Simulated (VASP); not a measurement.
**MgS: relaxation of the atoms with PBEsol**

Crystal: MgS.

```
CELL_PARAMETERS angstrom
0.00000 2.79744 2.85455
2.79744 0.00000 2.85455
2.79744 2.79744 0.00000
ATOMIC_POSITIONS crystal
Mg 0.00000 0.00000 0.00000
S 0.25000 0.25000 0.25000
```

This cell differs from its parent crystal: strained cell.

| Item | Value |
| --- | --- |
| Program | VASP 6.6.1 |
| Task | relaxation of the atoms |
| Functional | PBEsol |
| Potentials or basis | VASP PAW PBE potentials, release 64 (Mg, S) |
| Cutoff | 520 eV |
| k mesh | 6 × 6 × 6 |
| Occupations | gaussian, width 0.02 eV |
| Spin | no spin polarisation |
| Dipole correction | no |
| Further INCAR settings | ALGO = Normal; EDIFF = 1e-07; IBRION = 2; EDIFFG = -0.002; NSW = 60 |

```yaml
Pressure_after_relaxing: 0.5 GPa
Band_gap_on_the_k_mesh: 3.35 eV
```

Stress tensor (GPa, compression positive):
```
0.64 0.00 0.00
0.00 0.64 0.00
0.00 0.00 0.23
```

Final structure:
```cif
data_structure
_symmetry_space_group_name_H-M 'P 1'
_symmetry_Int_Tables_number 1
_cell_length_a 3.9968
_cell_length_b 3.9968
_cell_length_c 3.9562
_cell_angle_alpha 60.335
_cell_angle_beta 60.335
_cell_angle_gamma 59.329
_cell_volume 44.68
loop_
_atom_site_label
_atom_site_type_symbol
_atom_site_fract_x
_atom_site_fract_y
_atom_site_fract_z
_atom_site_occupancy
Mg1 Mg 0.00000 0.00000 0.00000 1
S1 S 0.25000 0.25000 0.25000 1
```

Levels at points of the mesh, in eV from the valence-band top:
```
           k point  band 1  band 2  band 3  band 4  band 5  band 6  band 7  band 8
(0.00, 0.00, 0.00)  -11.34   -0.06    0.00    0.00    3.35    7.88    7.90    7.90
(0.50, 0.00, 0.00)  -10.62   -3.26   -0.41   -0.30    5.02    7.45    7.64    8.48
(0.50, 0.50, 0.00)  -10.41   -2.98   -1.02   -1.02    3.71    5.64   11.00   12.33
(0.50, 0.00, 0.50)  -10.38   -2.88   -1.12   -1.11    3.66    5.50   11.23   12.03
```

Run time: 14 s on 1 thread of Intel Xeon 8481C (shared host), peak memory 0.17 GiB.

Caveat: the cell differs from its parent crystal (strained cell); the PAW data sets were made with another functional, which shifts forces and pressure a little. A k mesh can miss the band edges.
